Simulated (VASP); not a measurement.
# AcO (P4/nmm) in VASP: further runs

Runs on AcO. Level: PBEsol. Tasks: single point, relaxation of shape and atoms at fixed volume.

All numbers are computed with VASP 6.6.1; they aren't measurements. Logs are shortened: lines on timing, memory, paths and dates and some standing lists are left out, and cuts for length are marked.

### Step 1. The cell of the first run

The structure is tetragonal, space group P4/nmm (No. 129). Conventional cell: a = 4.417 Å, b = 4.417 Å, c = 5.566 Å, α = 90.00°, β = 90.00°, γ = 90.00°. Ac (site symmetry 4mm) has 4 O at 2.57 Å within 3.4 Å. Within 3.4 Å of O (site symmetry -4m2) lie 4 Ac at 2.57 Å and 4 O at 3.12 Å.

### Step 2. Single point, PBEsol

The input, INCAR:

```
SYSTEM = AcO
PREC = Accurate
ENCUT = 520
EDIFF = 1E-6
ISMEAR = 0
SIGMA = 0.05
LREAL = .FALSE.
LASPH = .TRUE.
NELM = 100
ALGO = Normal
ISIF = 2
LWAVE = .FALSE.
LCHARG = .FALSE.
GGA = PS
NBANDS = 25
```

The input, KPOINTS:

```
Automatic mesh
0
G
  4 4 4
  0 0 0
```

The input, POSCAR:

```
AcO
1.0
    4.4171545180      0.0000000000      0.0000000000
    0.0000000000      4.4171545180      0.0000000000
    0.0000000000      0.0000000000      5.5659823711
Ac O
2 2
Direct
    0.5000000000      0.0000000000      0.2368000000
    0.0000000000      0.5000000000      0.7632000000
    0.0000000000      0.0000000000      0.0000000000
    0.5000000000      0.5000000000      0.0000000000
```

Potentials or basis: VASP PAW PBE potentials, release 64 (Ac, O).

The run is started by

```bash
$ cat potpaw_PBE.64/Ac/POTCAR potpaw_PBE.64/O/POTCAR > POTCAR
$ mpirun -np 1 vasp_std > vasp.out
```

OUTCAR:

```text
SYSTEM = AcO
   PREC = Accurate
   ENCUT = 520
   EDIFF = 1E-6
   ISMEAR = 0
   LREAL = .FALSE.
   LASPH = .TRUE.
   NELM = 100
   ISIF = 2
   GGA = PS

 ion  position               nearest neighbor table
   1  0.500  0.000  0.237-   3 2.57   4 2.57   4 2.57   3 2.57
   2  0.000  0.500  0.763-   3 2.57   4 2.57   3 2.57   4 2.57
   3  0.000  0.000  0.000-   1 2.57   2 2.57   2 2.57   1 2.57
   4  0.500  0.500  0.000-   1 2.57   2 2.57   1 2.57   2 2.57

  LATTYP: Found a simple tetragonal cell.
 ALAT       =     4.4171545180
 C/A-ratio  =     1.2600832387

  Lattice vectors:

 A1 = (   4.4171545180,   0.0000000000,   0.0000000000)
 A2 = (   0.0000000000,   4.4171545180,   0.0000000000)
 A3 = (   0.0000000000,   0.0000000000,   5.5659823711)

Analysis of symmetry for initial positions (statically):
=====================================================================
 Subroutine PRICEL returns:
 Original cell was already a primitive cell.

 Routine SETGRP: Setting up the symmetry group for a
 simple tetragonal supercell.

 Subroutine GETGRP returns: Found 16 space group operations
 (whereof  8 operations were pure point group operations)
 out of a pool of 16 trial point group operations.

The static configuration has the point symmetry D_2d.
 The point group associated with its full space group is D_4h.

Analysis of symmetry for dynamics (positions and initial velocities):
=====================================================================
 Subroutine PRICEL returns:
 Original cell was already a primitive cell.

 Routine SETGRP: Setting up the symmetry group for a
 simple tetragonal supercell.

 Subroutine GETGRP returns: Found 16 space group operations
 (whereof  8 operations were pure point group operations)
 out of a pool of 16 trial point group operations.

The dynamic configuration has the point symmetry D_2d.
 The point group associated with its full space group is D_4h.

 Subroutine INISYM returns: Found 16 space group operations
 (whereof  8 operations are pure point group operations),
 and found     1 'primitive' translations

----------------------------------------------------------------------------------------

                                     Primitive cell

  volume of cell :     108.5993

[... 76 lines left out ...]
   PREC   = accura    normal or accurate (medium, high low for compatibility)
   ISTART =      0    job   : 0-new  1-cont  2-samecut
   ICHARG =      2    charge: 1-file 2-atom 10-const
   ISPIN  =      1    spin polarized calculation?
   LNONCOLLINEAR =      F non collinear calculations
   LSORBIT =      F    spin-orbit coupling
   LASPH  =      T    aspherical Exc in radial PAW
   ENCUT  =  520.0 eV  38.22 Ry    6.18 a.u.   8.21  8.21 10.35*2*pi/ulx,y,z
   NELM   =    100;   NELMIN=  2; NELMDL= -5     # of ELM steps
   EDIFF  = 0.1E-05   stopping-criterion for ELM
   LREAL  =      F    real-space projection
   EDIFFG = 0.1E-04   stopping-criterion for IOM
   NSW    =      0    number of steps for IOM
   IBRION =     -1    ionic relax: 0-MD 1-quasi-New 2-CG
   NFREE  =      0    steps in history (QN), initial steepest desc. (CG)
   ISIF   =      2    stress and relaxation
   ISYM   =      2    0-nonsym 1-usesym 2-fastsym
   POTIM  = 0.5000    time-step for ionic-motion
   TEBEG  =    0.0;   TEEND  =   0.0 temperature during run
   PSTRESS=    0.0 pullay stress
   NELECT =      34.0000    total number of electrons
   NUPDOWN=      -1.0000    fix difference up-down
   EMIN   =  10.00;   EMAX   =-10.00  energy-range for DOS
[... 5 lines left out ...]
     AMIX     =   0.40;   BMIX     =  1.00
     AMIX_MAG =   1.60;   BMIX_MAG =  1.00
  volume/ion in A,a.u.               =      27.15       183.22
  Fermi-wavevector in a.u.,A,eV,Ry     =   1.111626  2.100669 16.812895  1.235713
  Thomas-Fermi vector in A             =   2.248191
   LORBIT       =      0    0 simple, 1 ext, 2 COOP (PROOUT), +10 PAW based schemes
   GGA     = PS    functional components
   LHFCALC =     F    Hartree Fock is set to
   AEXX    =    0.0000 exact exchange contribution
   IVDW    =     0    specifies the selected vdW correction
   LEPSILON=     F    determine dielectric tensor
   LRPA    =     F    only Hartree local field effects (RPA)
 non-spin polarized calculation
 Gauss-broadening in eV      SIGMA  =   0.05
  energy-cutoff  :      520.00
  volume of cell :      108.60
 maximum number of plane-waves:      2952
 NGX is ok and might be reduce to    36
   NGX = 17   NGY = 17   NGZ = 21

 number of electron      33.9999984 magnetization

 Free energy of the ion-electron system (eV)
  ---------------------------------------------------
  ext. energy  EPLUGINS =         0.00000000
  ---------------------------------------------------
  free energy    TOTEN  =       -29.59606818 eV

  energy without entropy =      -29.58214381  energy(sigma->0) =      -29.58910599

 E-fermi :   5.4545     XC(G=0):  -9.4483

 val. band max:        5.4484108033   @ k =   0.5000   0.2500   0.2500
 cond. band min:       5.4720604583   @ k =   0.5000   0.0000   0.5000
 fundamental gap:      0.0236496551
 Fermi energy:         5.4544541497

 k-point     1 :       0.0000    0.0000    0.0000
  band No.  band energies     occupation
      1     -29.8436      2.00000
      2     -29.7531      2.00000
      3     -13.3039      2.00000
      4     -12.4306      2.00000
      5      -9.8096      2.00000
      6      -9.8096      2.00000
[... 493 lines left out ...]
     24       9.4353      0.00000
     25      10.6053      0.00000

------------------------ aborting loop because EDIFF is reached ----------------------------------------

  FORCE on cell =-STRESS in cart. coord.  units (eV):
  Direction    XX          YY          ZZ          XY          YZ          ZX
  --------------------------------------------------------------------------------------
  -------------------------------------------------------------------------------------
  Total       -4.5526836     -4.5526836     -1.1052755      0.0000000      0.0000000      0.0000000
  in kB      -67.1662414    -67.1662414    -16.3062502      0.0000000      0.0000000      0.0000000
  external PRESSURE =     -50.2129110 kB  Pullay stress =       0.0000000 kB

 VOLUME and BASIS-vectors are now :
 -----------------------------------------------------------------------------
  energy-cutoff  :      520.00
  volume of cell :      108.60
      direct lattice vectors                 reciprocal lattice vectors
     4.417154518  0.000000000  0.000000000     0.226390088  0.000000000  0.000000000
     0.000000000  4.417154518  0.000000000     0.000000000  0.226390088  0.000000000
     0.000000000  0.000000000  5.565982371     0.000000000  0.000000000  0.179662804

 POSITION                                       TOTAL-FORCE (eV/Angst)
 -----------------------------------------------------------------------------------
      2.20858      0.00000      1.31802         0.000000     -0.000000     -3.257013
      0.00000      2.20858      4.24796         0.000000     -0.000000      3.257013
      0.00000      0.00000      0.00000         0.000000     -0.000000      0.000000
      2.20858      2.20858      0.00000        -0.000000      0.000000      0.000000
 -----------------------------------------------------------------------------------
    total drift:                                0.000000      0.000000     -0.000000

  FREE ENERGIE OF THE ION-ELECTRON SYSTEM (eV)
  ---------------------------------------------------
  free  energy   TOTEN  =       -29.5960681787 eV

  energy  without entropy=      -29.5821438101  energy(sigma->0) =      -29.58910599
```

It took 50 s on 1 thread of Intel Xeon 6975P-C (Granite Rapids), shared host; peak memory 0.24 GiB.

What came out:

```
Free energy            : -29.5961 eV
Pressure               : -5.0 GPa
Largest force          : 3.257 eV/Å
Band gap on the k mesh : zero (bands 17 and 18 overlap by 0.63 eV)
```

Forces on the atoms (eV/Å):
```
Ac   0.000  0.000 -3.257
Ac   0.000  0.000  3.257
O    0.000  0.000  0.000
O    0.000  0.000  0.000
```

Caveat: the stress differs along the axes, from -7 to -2 GPa; the PAW data sets were made with another functional, which shifts forces and pressure a little; spin-orbit coupling is left out, which moves the levels of the heavy elements.

### Step 3. Single point, PBEsol

This run uses another cell than the first one, of 28.93 Å³/atom.

The input, INCAR:

```
SYSTEM = AcO
PREC = Accurate
ENCUT = 520
EDIFF = 1E-6
ISMEAR = 0
SIGMA = 0.05
LREAL = .False.
LASPH = .True.
NELM = 100
ALGO = Normal
ISIF = 2
LWAVE = .False.
LCHARG = .False.
GGA = PS
NBANDS = 25
```

The input, KPOINTS:

```
Automatic mesh
0
Gamma
  8 8 6
  0 0 0
```

The input, POSCAR:

```
AcO
1.0
    4.2934439915      0.0000000000      0.0000000000
    0.0000000000      4.2934439915      0.0000000000
    0.0000000000      0.0000000000      6.2766213159
Ac O
2 2
Direct
    0.5000000000      0.0000000000      0.1923486404
    0.0000000000      0.5000000000      0.8076513596
    0.0000000000      0.0000000000      0.0000000000
    0.5000000000      0.5000000000      0.0000000000
```

Potentials or basis: VASP PAW PBE potentials, release 64 (Ac, O).

The run is started by

```bash
$ cat potpaw_PBE.64/Ac/POTCAR potpaw_PBE.64/O/POTCAR > POTCAR
$ mpirun -np 1 vasp_std > vasp.out
```

OUTCAR:

```text
SYSTEM = AcO
   PREC = Accurate
   ENCUT = 520
   EDIFF = 1E-6
   ISMEAR = 0
   LREAL = .False.
   LASPH = .True.
   NELM = 100
   ISIF = 2
   GGA = PS

 ion  position               nearest neighbor table
   1  0.500  0.000  0.192-   3 2.46   4 2.46   4 2.46   3 2.46
   2  0.000  0.500  0.808-   3 2.46   4 2.46   3 2.46   4 2.46
   3  0.000  0.000  0.000-   1 2.46   2 2.46   2 2.46   1 2.46
   4  0.500  0.500  0.000-   1 2.46   2 2.46   1 2.46   2 2.46

  LATTYP: Found a simple tetragonal cell.
 ALAT       =     4.2934439915
 C/A-ratio  =     1.4619082788

[... 864 lines left out ...]
     25       9.5911      0.00000

 [... further k-points ...]
[... 5 lines left out ...]
  --------------------------------------------------------------------------------------
  -------------------------------------------------------------------------------------
  Total       -0.1361231     -0.1361231     -0.0741234      0.0000000      0.0000000     -0.0000000
  in kB       -1.8849725     -1.8849725     -1.0264272      0.0000000      0.0000000     -0.0000000
  external PRESSURE =      -1.5987907 kB  Pullay stress =       0.0000000 kB

 VOLUME and BASIS-vectors are now :
 -----------------------------------------------------------------------------
  energy-cutoff  :      520.00
  volume of cell :      115.70
      direct lattice vectors                 reciprocal lattice vectors
     4.293443992  0.000000000  0.000000000     0.232913251  0.000000000  0.000000000
     0.000000000  4.293443992  0.000000000     0.000000000  0.232913251  0.000000000
     0.000000000  0.000000000  6.276621316     0.000000000  0.000000000  0.159321385

 POSITION                                       TOTAL-FORCE (eV/Angst)
 -----------------------------------------------------------------------------------
      2.14672      0.00000      1.20730         0.000000      0.000000      0.009504
      0.00000      2.14672      5.06932         0.000000      0.000000     -0.009504
      0.00000      0.00000      0.00000         0.000000     -0.000000     -0.000000
      2.14672      2.14672      0.00000         0.000000      0.000000     -0.000000
 -----------------------------------------------------------------------------------
    total drift:                                0.000000     -0.000000     -0.000000

  FREE ENERGIE OF THE ION-ELECTRON SYSTEM (eV)
  ---------------------------------------------------
  free  energy   TOTEN  =       -30.5929210224 eV

  energy  without entropy=      -30.5890118225  energy(sigma->0) =      -30.59096642
```

stdout:

```text
POSCAR found type information on POSCAR AcO
 POSCAR found :  2 types and       4 ions
 scaLAPACK will be used
 -----------------------------------------------------------------------------
|                                                                             |
|                                                                             |
|     You enforced a specific xc type in the INCAR file but a different       |
|     I HOPE YOU KNOW WHAT YOU ARE DOING!                                     |
|                                                                             |
 -----------------------------------------------------------------------------

 LDA part: xc-table for (Slater+PW92), standard interpolation
 POSCAR, INCAR and KPOINTS ok, starting setup
 FFT: planning ... GRIDC
 FFT: planning ... GRID_SOFT
 FFT: planning ... GRID
 WAVECAR not read
 entering main loop
```

It took 76 s on 1 thread of Intel Xeon 6975P-C (Granite Rapids), shared host; peak memory 0.33 GiB.

What came out:

| Item | Value |
| --- | --- |
| Free energy | -30.5929 eV |
| Pressure | -0.2 GPa |
| Largest force | 0.010 eV/Å |
| Band gap on the k mesh | zero (bands 17 and 18 overlap by 0.90 eV) |

Forces on the atoms (eV/Å):
```
Ac   0.000  0.000  0.010
Ac   0.000  0.000 -0.010
O    0.000  0.000  0.000
O    0.000  0.000  0.000
```

Caveat: the PAW data sets were made with another functional, which shifts forces and pressure a little; spin-orbit coupling is left out, which moves the levels of the heavy elements.

### Step 4. Relaxation of shape and atoms at fixed volume, PBEsol

This run uses another cell than the first one, of 28.93 Å³/atom.

The input, INCAR:

```
PREC = Accurate ; ENCUT = 600
EDIFF = 1E-6 ; ISMEAR = 0
SIGMA = 0.05 ; LREAL = False
LASPH = True ; NELM = 100
ALGO = Normal ; ISIF = 4
LWAVE = False ; LCHARG = False
GGA = PS ; IBRION = 2
NSW = 60 ; EDIFFG = -0.01
```

The input, KPOINTS:

```
regular mesh
0
Gamma
  8 8 6
```

The input, POSCAR:

```
AcO
1.0
    4.3270185228      0.0000000000      0.0000000000
    0.0000000000      4.3270185228      0.0000000000
    0.0000000000      0.0000000000      6.1795951334
Ac O
2 2
Direct
    0.5000000000      0.0000000000      0.1907138792
    0.0000000000      0.5000000000      0.8092861208
    0.0000000000      0.0000000000      0.0000000000
    0.5000000000      0.5000000000      0.0000000000
```

The run is started by

```bash
$ cat potpaw_PBE.64/Ac/POTCAR potpaw_PBE.64/O/POTCAR > POTCAR
$ mpirun -np 1 vasp_std > vasp.out
```

Wall time 3.8 min (1 thread of Intel Xeon 6975P-C (Granite Rapids), shared host); peak memory 0.38 GiB.

It converged, with:

* Free energy: -30.5971 eV
* Energy gained by relaxing: 1.8 meV/atom
* Ionic steps: 5
* Pressure after relaxing: -0.2 GPa
* Band gap on the k mesh: zero (bands 17 and 18 overlap by 0.89 eV)

Step by step:
```tsv
step	energy change (eV)	largest force (eV/Å)	pressure (GPa)	volume (Å³)
1	0.0000	0.0979	-0.18	115.70
2	-0.0039	0.0509	-0.22	115.70
3	-0.0066	0.0197	-0.31	115.70
4	-0.0069	0.0474	-0.34	115.70
5	-0.0071	0.0001	-0.22	115.70
```

Final structure:
```yaml
crystal:
  lattice:
    - [4.29046, 0.00000, 0.00000]
    - [0.00000, 4.29046, 0.00000]
    - [0.00000, 0.00000, 6.28535]
  atoms:
    - { symbol: Ac, position: [0.50000, 0.00000, 0.19247] }
    - { symbol: Ac, position: [0.00000, 0.50000, 0.80753] }
    - { symbol: O, position: [0.00000, 0.00000, 0.00000] }
    - { symbol: O, position: [0.50000, 0.50000, 0.00000] }
```

Levels at points of the mesh, in eV from the Fermi level:
```
           k point  band 15  band 16  band 17  band 18  band 19  band 20
(0.00, 0.00, 0.00)    -4.19    -4.19    -2.08     1.53     1.67     2.56
(0.50, 0.00, 0.00)    -4.63    -4.63    -0.44    -0.44     2.45     2.45
(0.50, 0.50, 0.00)    -3.87    -3.87     0.24     0.24     0.50     0.50
(0.00, 0.00, 0.50)    -4.23    -4.23    -1.05     0.17     2.61     2.72
(0.50, 0.00, 0.50)    -4.62    -4.62     0.00     0.00     2.11     2.11
(0.50, 0.50, 0.50)    -3.88    -3.88     0.45     0.45     0.70     0.70
```

Caveat: the PAW data sets were made with another functional, which shifts forces and pressure a little; spin-orbit coupling is left out, which moves the levels of the heavy elements.

### Step 5. Summary

```tsv
task	cell	k mesh	cutoff (eV)	gap on the mesh (eV)	pressure (GPa)	largest force (eV/Å)
single point	a = 4.417, b = 4.417, c = 5.566 Å, 4 atoms, atomic positions A	4 × 4 × 4	520	none	-5.0	3.26
single point	a = 4.293, b = 4.293, c = 6.277 Å, 4 atoms, atomic positions B	8 × 8 × 6	520	none	-0.2	0.01
relaxation of shape and atoms at fixed volume	relaxed from a = 4.327, b = 4.327, c = 6.180 Å, 4 atoms, atomic positions C	8 × 8 × 6	600	none	-0.2	-
```

Alike in all rows: level PBEsol; potentials or basis VASP PAW PBE potentials, release 64 (Ac, O); no spin polarisation; smearing gaussian 0.05 eV.

Caveats: the PAW data sets were made with another functional, which shifts forces and pressure a little; spin-orbit coupling is left out, which moves the levels of the heavy elements; the stress differs along the axes, from -7 to -2 GPa (at least some runs).

Absolute energies hang on the potentials; compare differences alone.

The gap in the log of VASP goes by the Fermi energy; the results here count the filled bands.